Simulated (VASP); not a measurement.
Si2Br3:

```
CELL_PARAMETERS angstrom
5.79312 0.00000 0.00000
0.00000 5.79312 0.00000
0.00000 0.00000 5.01416
ATOMIC_POSITIONS crystal
Si 0.00000 0.00000 0.50000
Si 0.50000 0.50000 0.50000
Br 0.00000 0.00000 0.00000
Br 0.00000 0.50000 0.00000
Br 0.50000 0.00000 0.00000
```

The cell was generated, and may not be a known phase.

* Program: VASP 6.6.1
* Task: relaxation of cell and atoms
* Functional: PBE
* Potentials or basis: VASP PAW PBE potentials, release 64 (Si, Br)
* Cutoff: 600 eV
* k mesh: 8 × 8 × 8
* Occupations: gaussian, width 0.1 eV
* Spin: no spin polarisation

At the start: pressure -0.3 GPa; volume 33.66 Å³/atom.

Q: Where does the relaxation end?

A: Over 10 steps the energy falls by 17.7 meV/atom and the volume is 31.84 Å³/atom (-5.4 %); space group P4/mmm (No. 123, to 0.1 Å) before and after.

The path:
| step | energy change (eV) | largest force (eV/Å) | pressure (GPa) | volume (Å³) |
| --- | --- | --- | --- | --- |
| 1 | 0.0000 | 0.0000 | -0.34 | 168.28 |
| 2 | -0.0137 | 0.0000 | -0.35 | 166.55 |
| 3 | -0.0660 | 0.0000 | -0.21 | 161.38 |
| 4 | -0.0268 | 0.0000 | 1.43 | 151.00 |
| 5 | -0.0859 | 0.0000 | 0.23 | 157.77 |
| 6 | -0.0861 | 0.0000 | 0.30 | 157.28 |
| 7 | -0.0869 | 0.0000 | 0.03 | 159.04 |
| 8 | -0.0881 | 0.0000 | 0.15 | 158.25 |
| 9 | -0.0886 | 0.0000 | -0.04 | 159.50 |
| 10 | -0.0887 | 0.0000 | 0.00 | 159.22 |

Final structure:
```
Si Br
1.0
     5.54378    0.00000    0.00000
     0.00000    5.54378    0.00000
     0.00000    0.00000    5.18055
Si Br
2 3
Direct
  0.00000 0.00000 0.50000
  0.50000 0.50000 0.50000
  0.00000 0.00000 0.00000
  0.00000 0.50000 0.00000
  0.50000 0.00000 0.00000
```

Caveat: an odd number of electrons without spin polarisation forces a metal; a magnetic or distorted state may lie lower.

The PBE cell relaxation behind this (5 atoms in its input) took 14 min of wall time on one MPI rank of Intel Xeon 6975P-C (Granite Rapids). The command was `mpirun -np 1 vasp_std > vasp.out`. The host was shared with other jobs, which can slow a run.
